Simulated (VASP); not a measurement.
# CeO (Pm-3m) in VASP: notebook

The runs below take CeO through single point, with LDA.

All numbers are computed with VASP 6.6.1; they aren't measurements. Logs are shortened: lines on timing, memory, paths and dates and some standing lists are left out, and cuts for length are marked.

## Step 1: The cell of the first run

It takes space group Pm-3m (No. 221, cubic). Conventional cell: a = 2.888 Å, b = 2.888 Å, c = 2.888 Å, α = 90.00°, β = 90.00°, γ = 90.00°. Ce (site symmetry m-3m) has 8 O at 2.50 Å and 6 Ce at 2.89 Å within 3.3 Å. Within 3.3 Å of O (site symmetry m-3m) lie 8 Ce at 2.50 Å and 6 O at 2.89 Å.

## Step 2: Single point, LDA, collinear spin, ferromagnetic start

Input file INCAR:

```
PREC = Accurate ; ENCUT = 600
EDIFF = 1E-6 ; ISMEAR = 0
SIGMA = 0.05 ; LREAL = False
LASPH = True ; NELM = 200
ALGO = Normal ; ISIF = 2
LWAVE = False ; LCHARG = True
ISPIN = 2 ; MAGMOM = 0.5 0
LORBIT = 11 ; NUPDOWN = 0.5
LMAXMIX = 6 ; GGA = CA
LELF = True ; LVHAR = True
NBANDS = 20 ; GGA_COMPAT = False
```

Input file KPOINTS:

```
Automatic mesh
0
Gamma
  7 7 7
```

Input file POSCAR:

```
CeO
1.0
    2.8880971600      0.0000000000      0.0000000000
    0.0000000000      2.8880971600      0.0000000000
    0.0000000000      0.0000000000      2.8880971600
Ce O
1 1
Direct
    0.0000000000      0.0000000000      0.0000000000
    0.5000000000      0.5000000000      0.5000000000
```

Potentials or basis: VASP PAW LDA potentials, release 64 (Ce, O).

Launch:

```sh
$ cat potpaw_LDA.64/Ce/POTCAR potpaw_LDA.64/O/POTCAR > POTCAR
$ mpirun -np 1 vasp_std > vasp.out
```

OUTCAR:

```text
PREC = Accurate
   ENCUT = 600
   EDIFF = 1E-6
   ISMEAR = 0
   LREAL = False
   LASPH = True
   NELM = 200
   ISIF = 2
   ISPIN = 2
   LORBIT = 11
   NUPDOWN = 0.5
   GGA = CA

 ion  position               nearest neighbor table
   1  0.000  0.000  0.000-   2 2.50   2 2.50   2 2.50   2 2.50   2 2.50   2 2.50   2 2.50   2 2.50

   2  0.500  0.500  0.500-   1 2.50   1 2.50   1 2.50   1 2.50   1 2.50   1 2.50   1 2.50   1 2.50

  LATTYP: Found a simple cubic cell.
 ALAT       =     2.8880971600

  Lattice vectors:

 A1 = (   2.8880971600,   0.0000000000,   0.0000000000)
 A2 = (   0.0000000000,   2.8880971600,   0.0000000000)
 A3 = (   0.0000000000,   0.0000000000,   2.8880971600)

Analysis of symmetry for initial positions (statically):
=====================================================================
 Subroutine PRICEL returns:
 Original cell was already a primitive cell.

 Routine SETGRP: Setting up the symmetry group for a
 simple cubic supercell.

 Subroutine GETGRP returns: Found 48 space group operations
 (whereof 48 operations were pure point group operations)
 out of a pool of 48 trial point group operations.

The static configuration has the point symmetry O_h .

Analysis of symmetry for dynamics (positions and initial velocities):
=====================================================================
 Subroutine PRICEL returns:
 Original cell was already a primitive cell.

 Routine SETGRP: Setting up the symmetry group for a
 simple cubic supercell.

 Subroutine GETGRP returns: Found 48 space group operations
 (whereof 48 operations were pure point group operations)
 out of a pool of 48 trial point group operations.

The dynamic configuration has the point symmetry O_h .

Analysis of structural, dynamic, and magnetic symmetry:
=====================================================================
 Subroutine PRICEL returns:
 Original cell was already a primitive cell.

 Routine SETGRP: Setting up the symmetry group for a
 simple cubic supercell.

 Subroutine GETGRP returns: Found 48 space group operations
 (whereof 48 operations were pure point group operations)
 out of a pool of 48 trial point group operations.

The overall configuration has the point symmetry O_h .

 Subroutine INISYM returns: Found 48 space group operations
 (whereof 48 operations are pure point group operations),
 and found     1 'primitive' translations

----------------------------------------------------------------------------------------

                                     Primitive cell

  volume of cell :      24.0899

  direct lattice vectors                    reciprocal lattice vectors
     2.888097160  0.000000000  0.000000000     0.346248739  0.000000000  0.000000000
     0.000000000  2.888097160  0.000000000     0.000000000  0.346248739  0.000000000
     0.000000000  0.000000000  2.888097160     0.000000000  0.000000000  0.346248739

  length of vectors
     2.888097160  2.888097160  2.888097160     0.346248739  0.346248739  0.346248739

  position of ions in fractional coordinates (direct lattice)
     0.000000000  0.000000000  0.000000000
     0.500000000  0.500000000  0.500000000

  ion indices of the primitive-cell ions
   primitive index   ion index
                 1           1
                 2           2

----------------------------------------------------------------------------------------

 KPOINTS: Automatic mesh

Automatic generation of k-mesh.
 Grid dimensions read from file:
 generate k-points for:    7    7    7

 Generating k-lattice:

  Cartesian coordinates                     Fractional coordinates (reciprocal lattice)
     0.049464106  0.000000000  0.000000000     0.142857143  0.000000000  0.000000000
     0.000000000  0.049464106  0.000000000     0.000000000  0.142857143  0.000000000
     0.000000000  0.000000000  0.049464106     0.000000000  0.000000000  0.142857143

  Length of vectors
     0.049464106  0.049464106  0.049464106

  Shift w.r.t. Gamma in fractional coordinates (k-lattice)
     0.000000000  0.000000000  0.000000000

 Subroutine IBZKPT returns following result:
 ===========================================

 Found     20 irreducible k-points:

 Following reciprocal coordinates:
            Coordinates               Weight
  0.000000  0.000000  0.000000      1.000000
  0.142857  0.000000  0.000000      6.000000
  0.285714  0.000000  0.000000      6.000000
  0.428571  0.000000  0.000000      6.000000
  0.142857  0.142857  0.000000     12.000000
  0.285714  0.142857  0.000000     24.000000
[... 12 lines left out ...]
  0.428571  0.428571  0.285714     24.000000
  0.428571  0.428571  0.428571      8.000000
   k-points           NKPTS =     20   k-points in BZ     NKDIM =     20   number of bands    NBANDS=     20
   number of dos      NEDOS =    301   number of ions     NIONS =      2
   total plane-waves  NPLWV =  13824
   dimension x,y,z NGX =    24 NGY =   24 NGZ =   24
   dimension x,y,z NGXF=    48 NGYF=   48 NGZF=   48
   ions per type =               1   1
   NGX,Y,Z   is equivalent  to a cutoff of  13.81, 13.81, 13.81 a.u.
   NGXF,Y,Z  is equivalent  to a cutoff of  27.63, 27.63, 27.63 a.u.
 SYSTEM =  unknown system
   PREC   = accura    normal or accurate (medium, high low for compatibility)
   ISTART =      0    job   : 0-new  1-cont  2-samecut
   ICHARG =      2    charge: 1-file 2-atom 10-const
   ISPIN  =      2    spin polarized calculation?
   LNONCOLLINEAR =      F non collinear calculations
   LSORBIT =      F    spin-orbit coupling
   LASPH  =      T    aspherical Exc in radial PAW
   ENCUT  =  600.0 eV  44.10 Ry    6.64 a.u.   5.77  5.77  5.77*2*pi/ulx,y,z
   NELM   =    200;   NELMIN=  2; NELMDL= -5     # of ELM steps
   EDIFF  = 0.1E-05   stopping-criterion for ELM
   LREAL  =      F    real-space projection
   EDIFFG = 0.1E-04   stopping-criterion for IOM
   NSW    =      0    number of steps for IOM
   IBRION =     -1    ionic relax: 0-MD 1-quasi-New 2-CG
   NFREE  =      0    steps in history (QN), initial steepest desc. (CG)
   ISIF   =      2    stress and relaxation
   ISYM   =      2    0-nonsym 1-usesym 2-fastsym
   POTIM  = 0.5000    time-step for ionic-motion
   TEBEG  =    0.0;   TEEND  =   0.0 temperature during run
   PSTRESS=    0.0 pullay stress
   NELECT =      18.0000    total number of electrons
   NUPDOWN=       0.5000    fix difference up-down
   EMIN   =  10.00;   EMAX   =-10.00  energy-range for DOS
   EFERMI =   0.00;   METHOD = LEGACY
   ISMEAR =     0;   SIGMA  =   0.05  broadening in eV -4-tet -1-fermi 0-gaus
   EFERMI_NEDOS =   21; number of points for ismear=-14 and -15
   IALGO  =     38    algorithm
   IMIX   =      4    mixing-type and parameters
     AMIX     =   0.40;   BMIX     =  1.00
     AMIX_MAG =   1.60;   BMIX_MAG =  1.00
  volume/ion in A,a.u.               =      12.04        81.28
  Fermi-wavevector in a.u.,A,eV,Ry     =   1.485550  2.807282 30.026127  2.206858
  Thomas-Fermi vector in A             =   2.598947
   LORBIT       =     11    0 simple, 1 ext, 2 COOP (PROOUT), +10 PAW based schemes
   GGA     = CA    functional components
   LHFCALC =     F    Hartree Fock is set to
   AEXX    =    0.0000 exact exchange contribution
   IVDW    =     0    specifies the selected vdW correction
   LEPSILON=     F    determine dielectric tensor
   LRPA    =     F    only Hartree local field effects (RPA)
 spin polarized calculation
 Gauss-broadening in eV      SIGMA  =   0.05
  energy-cutoff  :      600.00
  volume of cell :       24.09
 maximum number of plane-waves:       812
 NGX is ok and might be reduce to    24

 number of electron      17.9999998 magnetization       0.5000000

 Free energy of the ion-electron system (eV)
  ---------------------------------------------------
  ext. energy  EPLUGINS =         0.00000000
  ---------------------------------------------------
  free energy    TOTEN  =       -17.06767909 eV

  energy without entropy =      -17.06051754  energy(sigma->0) =      -17.06409832

 E-fermi :  13.2931     XC(G=0): -13.5503

 val. band max:       13.2758007143   @ k =   0.2857   0.1429   0.0000
 cond. band min:      13.3087091467   @ k =   0.4286   0.1429   0.1429
 fundamental gap:      0.0329084324
 Fermi energy:        13.3075450487

 spin component 1

 k-point     1 :       0.0000    0.0000    0.0000
  band No.  band energies     occupation
      1     -22.7441      1.00000
      2      -6.8568      1.00000
      3      -3.2296      1.00000
      4      -3.2296      1.00000
      5      -3.2296      1.00000
      6       8.8194      1.00000
[... 12 lines left out ...]
     19      21.7467      0.00000
     20      21.7467      0.00000

 k-point     2 :       0.1429    0.0000    0.0000
  band No.  band energies     occupation
      1     -22.5950      1.00000
      2      -7.4734      1.00000
      3      -3.3322      1.00000
      4      -3.0901      1.00000
      5      -3.0901      1.00000
      6       8.1051      1.00000
[... 12 lines left out ...]
     19      21.2957      0.00000
     20      21.2957      0.00000
[... 372 lines left out ...]
      2      -7.3110      1.00000
      3      -6.2727      1.00000
      4      -5.7173      1.00000
      5      -4.6580      1.00000
      6       4.9931      1.00000
[... 12 lines left out ...]
     19      20.3017      0.00000
     20      24.9090      0.00000

 k-point    20 :       0.4286    0.4286    0.4286
  band No.  band energies     occupation
      1     -20.4602      1.00000
      2      -6.7444      1.00000
      3      -5.8767      1.00000
      4      -5.8767      1.00000
      5      -5.7814      1.00000
      6       4.3527      1.00000
[... 12 lines left out ...]
     19      25.0784      0.00000
     20      25.0784      0.00000
 Fermi energy:        13.2930741824

 spin component 2

 k-point     1 :       0.0000    0.0000    0.0000
  band No.  band energies     occupation
      1     -22.5521      1.00000
      2      -6.8362      1.00000
      3      -3.0618      1.00000
      4      -3.0618      1.00000
      5      -3.0618      1.00000
      6       8.8530      1.00000
[... 12 lines left out ...]
     19      21.8692      0.00000
     20      21.8692      0.00000

 k-point     2 :       0.1429    0.0000    0.0000
  band No.  band energies     occupation
      1     -22.4018      1.00000
      2      -7.4327      1.00000
      3      -3.1874      1.00000
      4      -2.9206      1.00000
      5      -2.9206      1.00000
      6       8.1426      1.00000
[... 12 lines left out ...]
     19      21.4170      0.00000
     20      21.4170      0.00000
[... 373 lines left out ...]
      3      -6.1083      1.00000
      4      -5.5979      1.00000
      5      -4.4847      1.00000
      6       5.0312      1.00000
[... 12 lines left out ...]
     19      20.4723      0.00000
     20      25.0768      0.00000

 k-point    20 :       0.4286    0.4286    0.4286
  band No.  band energies     occupation
      1     -20.2506      1.00000
      2      -6.7161      1.00000
      3      -5.7059      1.00000
      4      -5.7059      1.00000
      5      -5.6340      1.00000
      6       4.3921      1.00000
[... 12 lines left out ...]
     19      25.2504      0.00000
     20      25.2504      0.00000

------------------------ aborting loop because EDIFF is reached ----------------------------------------

  FORCE on cell =-STRESS in cart. coord.  units (eV):
  Direction    XX          YY          ZZ          XY          YZ          ZX
  --------------------------------------------------------------------------------------
  -------------------------------------------------------------------------------------
  Total        3.8267543      3.8267543      3.8267543      0.0000000      0.0000000     -0.0000000
  in kB      254.5105349    254.5105349    254.5105349      0.0000000      0.0000000     -0.0000000
  external PRESSURE =     254.5105349 kB  Pullay stress =       0.0000000 kB

 VOLUME and BASIS-vectors are now :
 -----------------------------------------------------------------------------
  energy-cutoff  :      600.00
  volume of cell :       24.09
      direct lattice vectors                 reciprocal lattice vectors
     2.888097160  0.000000000  0.000000000     0.346248739  0.000000000  0.000000000
     0.000000000  2.888097160  0.000000000     0.000000000  0.346248739  0.000000000
     0.000000000  0.000000000  2.888097160     0.000000000  0.000000000  0.346248739

 POSITION                                       TOTAL-FORCE (eV/Angst)
 -----------------------------------------------------------------------------------
      0.00000      0.00000      0.00000         0.000000      0.000000      0.000000
      1.44405      1.44405      1.44405         0.000000      0.000000      0.000000
 -----------------------------------------------------------------------------------
    total drift:                                0.000000      0.000000     -0.000000

  FREE ENERGIE OF THE ION-ELECTRON SYSTEM (eV)
  ---------------------------------------------------
  free  energy   TOTEN  =       -17.0676790868 eV

  energy  without entropy=      -17.0605175449  energy(sigma->0) =      -17.06409832

 total charge

# of ion       s       p       d       f       tot
--------------------------------------------------
    1        2.034   5.682   1.309   1.344  10.369
    2        1.550   3.458   0.000   0.000   5.008
--------------------------------------------------
tot          3.584   9.140   1.309   1.344  15.377

 magnetization (x)

# of ion       s       p       d       f       tot
--------------------------------------------------
    1        0.000   0.002   0.049   0.426   0.477
    2        0.002  -0.003   0.000   0.000  -0.000
--------------------------------------------------
tot          0.003  -0.000   0.049   0.426   0.477
```

Wall time 19 s (1 thread of Intel Xeon 8481C, shared host); peak memory 0.16 GiB.

Results:

```
Free energy                                           : -17.0677 eV
Pressure                                              : 25.5 GPa
Net moment                                            : 0.50 μB per cell
Site moments                                          : Ce +0.48; O -0.00 μB
Valence electrons inside the program's atomic spheres : Ce 10.37; O 5.01
```

Caveat: the magnetic or orbital state may not be the lowest; the cell stands under pressure; spin-orbit coupling is left out, which moves the levels of the heavy elements; the total moment is fixed, so each spin has its own Fermi level and the state may be an excited one; semilocal functionals describe open f shells poorly, which spoils levels, moments and volumes. The state reached can hang on the start; a lower one may exist.

## Step 3: Single point, LDA, collinear spin, zero start

Input file INCAR:

```
PREC = Accurate
ENCUT = 600
EDIFF = 1E-6
ISMEAR = 0
SIGMA = 0.05
LREAL = False
LASPH = True
NELM = 200
ALGO = Normal
ISIF = 2
LWAVE = False
LCHARG = False
ISPIN = 2
MAGMOM = 0 0
LORBIT = 11
NUPDOWN = 0.0
LMAXMIX = 6
NBANDS = 20
GGA_COMPAT = False
```

KPOINTS is that of step 2.

POSCAR is that of step 2.

Potentials or basis: VASP PAW LDA potentials, release 64 (Ce, O).

Launch:

```sh
$ cat potpaw_LDA.64/Ce/POTCAR potpaw_LDA.64/O/POTCAR > POTCAR
$ mpirun -np 1 vasp_std > vasp.out
```

Wall time 22 s (1 thread of Intel Xeon 8481C, shared host); peak memory 0.15 GiB.

It converged, with:

```yaml
Free_energy: -17.0664 eV
Pressure: 24.8 GPa
Net_moment: 0.00 μB per cell
Valence_electrons_inside_the_program's_atomic_spheres: Ce 10.37; O 5.01
```

Caveat: the magnetic or orbital state may not be the lowest; the cell stands under pressure; spin-orbit coupling is left out, which moves the levels of the heavy elements; the total moment is fixed, so each spin has its own Fermi level; semilocal functionals describe open f shells poorly, which spoils levels, moments and volumes.

## Step 4: Single point, LDA, collinear spin, ferromagnetic start

Input file INCAR:

```
PREC     = Accurate       # precision mode
ENCUT    = 600            # plane-wave cutoff, eV
EDIFF    = 1E-6           # SCF threshold, eV
ISMEAR   = 0              # smearing method
SIGMA    = 0.05           # smearing width, eV
LREAL    = F              # projectors in reciprocal space
LASPH    = T              # aspherical terms in the spheres
NELM     = 200            # most SCF steps
ALGO     = Normal         # electronic algorithm
ISIF     = 2              # what is computed and relaxed
LWAVE    = F              # write WAVECAR
LCHARG   = T              # write CHGCAR
ISPIN    = 2              # spin polarisation
MAGMOM   = 1 0            # initial moments
LORBIT   = 11             # projections on sites
LMAXMIX  = 6              # l up to which the mixer works
LELF     = T              # ELF
LVHAR    = T            
NBANDS   = 20             # bands
GGA_COMPAT= F
```

KPOINTS is that of step 3.

POSCAR is that of step 3.

Launch:

```sh
$ cat potpaw_LDA.64/Ce/POTCAR potpaw_LDA.64/O/POTCAR > POTCAR
$ mpirun -np 1 vasp_std > vasp.out
```

Wall time 28 s (1 thread of Intel Xeon 8481C, shared host); peak memory 0.16 GiB.

The run converged. Its results:

- Free energy: -17.0681 eV
- Pressure: 25.2 GPa
- Net moment: 0.37 μB per cell
- Site moments: Ce +0.35; O +0.00 μB
- Valence electrons inside the program's atomic spheres: Ce 10.37; O 5.01

Levels at points of the mesh, in eV from the Fermi level:
Spin up:
| k point | band 7 | band 8 | band 9 | band 10 | band 11 | band 12 |
| --- | --- | --- | --- | --- | --- | --- |
| (0.00, 0.00, 0.00) | -4.50 | -4.50 | -3.19 | -3.19 | 0.20 | 0.20 |
Spin down:
```tsv
k point	band 5	band 6	band 7	band 8	band 9	band 10	band 11	band 12	band 13	band 14
(0.00, 0.00, 0.00)	-16.40	-4.47	-4.47	-4.47	-3.09	-3.09	0.39	0.39	0.39	1.05
```

Caveat: the magnetic or orbital state may not be the lowest; the cell stands under pressure; spin-orbit coupling is left out, which moves the levels of the heavy elements; semilocal functionals describe open f shells poorly, which spoils levels, moments and volumes.

## Step 5: The runs side by side

```tsv
spin	fixed moment (μB)	pressure (GPa)	moment (μB)
collinear, ferromagnetic start	0.5	25.5	0.50
collinear, zero start	0.0	24.8	0.00
collinear, ferromagnetic start	-	25.2	0.37
```

Alike in all rows: task single point; level LDA; potentials or basis VASP PAW LDA potentials, release 64 (Ce, O); cell as given; k mesh 7 × 7 × 7; cutoff (eV) 600; smearing gaussian 0.05 eV.

Caveats: the magnetic or orbital state may not be the lowest; the cell stands under pressure; spin-orbit coupling is left out, which moves the levels of the heavy elements; semilocal functionals describe open f shells poorly, which spoils levels, moments and volumes; the total moment is fixed, so each spin has its own Fermi level and the state may be an excited one (at least some runs); the total moment is fixed, so each spin has its own Fermi level (at least some runs).

Total energies depend on the potentials used, so only differences within one code and one set of settings carry meaning.
